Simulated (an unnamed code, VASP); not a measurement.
## Al3GaN4: VASP beside the unnamed code

File POSCAR:

```
Al3GaN4
1.0
    3.1131372949      0.0000000000      0.0000000000
    0.0000000000      6.2264767535      0.0000000000
    0.0000000000      0.0000000000      4.3985698813
Al N Ga
3 4 1
Direct
    0.0000000000      0.7527590376      0.0000090053
    0.5000000000      0.0000000000      0.5004135365
    0.0000000000      0.2472409624      0.0000090053
    0.5000000000      0.7564549778      0.2444475813
    0.0000000000      0.0000000000      0.7474504926
    0.5000000000      0.2435450222      0.2444475813
    0.0000000000      0.5000000000      0.7636897920
    0.5000000000      0.5000000000      0.4995330056
```

INCAR.step1

```
SYSTEM = Al3GaN4
PREC = Accurate
ENCUT = 660
ISMEAR = 0
SIGMA = 0.01
LREAL = .False.
LASPH = .True.
NELM = 120
NBANDS = 31
GGA = PE
ALGO = Normal
EDIFF = 1E-5
LWAVE = .True.
LCHARG = .False.
GGA_COMPAT = .False.
```

File INCAR.step2:

```
SYSTEM = Al3GaN4
PREC = Accurate
ENCUT = 660
EDIFF = 1E-6
ISMEAR = 0
SIGMA = 0.01
LREAL = .False.
LASPH = .True.
NELM = 120
ALGO = Normal
ISIF = 2
LWAVE = .False.
LCHARG = .False.
METAGGA = R2SCAN
LMIXTAU = .True.
NBANDS = 31
ISTART = 1
GGA_COMPAT = .False.
```

File KPOINTS:

```
regular mesh
0
Gamma
  8 4 6
  0 0 0
```

Input for the unnamed code:

```yaml
crystal:
  lattice:
    - [3.1131372949, 0.0, 0.0]
    - [0.0, 6.2264767535, 0.0]
    - [0.0, 0.0, 4.3985698813]
  atoms:
    - { symbol: Al, position: [0.0, 0.7527590376, 9.0053e-06] }
    - { symbol: "N", position: [0.5, 0.7564549778, 0.2444475813] }
    - { symbol: Al, position: [0.5, 0.0, 0.5004135365] }
    - { symbol: "N", position: [0.0, 0.0, 0.7474504926] }
    - { symbol: Al, position: [0.0, 0.2472409624, 9.0053e-06] }
    - { symbol: "N", position: [0.5, 0.2435450222, 0.2444475813] }
    - { symbol: Ga, position: [0.5, 0.5, 0.4995330056] }
    - { symbol: "N", position: [0.0, 0.5, 0.763689792] }
kpoints:
  mp_grid: { grid: [8, 4, 6] }
  band_path:
    path:
      - [0.0, 0.0, 0.0]
      - [0.5, 0.0, 0.0]
      - [0.5, 0.5, 0.0]
      - [0.0, 0.5, 0.0]
      - [0.0, 0.0, 0.5]
      - [0.5, 0.0, 0.5]
      - [0.5, 0.5, 0.5]
      - [0.0, 0.5, 0.5]
    npoints: 1
hamiltonian:
  xc: r2scan
scf:
  occupations: { method: fixed }
  n_extra_bands: 6
output:
  forces: true
  stress: true
  eigenvalues: true
```

Alike in both runs: task single point; functional r2SCAN; k mesh 8 × 4 × 6; no spin polarisation.

|  | VASP | unnamed code |
| --- | --- | --- |
| version | VASP 6.6.1 | unnamed code |
| potentials or method | VASP PAW PBE potentials, release 64 (Al, N, Ga_d) | plane waves, PAW |
| plane-wave cutoff (eV) | 660 | 500 |
| occupations | gaussian, width 0.01 eV | fixed |
| valence electrons in the cell | 42 | 42 |

```tsv
	VASP	unnamed code	unnamed code less VASP
gap on the k mesh at the Fermi level (eV)	3.77	3.78	+0.011
pressure (GPa)	0.0	0.0	-0.01
rms of the force components (eV/Å)	0.029	0.001	-0.0285
```

VASP's potentials were made for PBE, not for r2SCAN.

How long it took:

|  | VASP | unnamed code |
| --- | --- | --- |
| wall time | not given | 11 s |
| run on | 1 core | 4 threads |
| processor | AMD EPYC 9755 | Arm Neoverse V2 |
| launch command | `mpirun -np 1 vasp_std > vasp.out` | `dft run input.yaml --threads 4 --pin off --max-ram 6451MiB --backend cpu --events-out ev --progress --plain --runs-dir out` |

Each run was timed once on a host shared with other jobs, which can slow it. A run may also have computed things that aren't shown. The unnamed code was a development build.
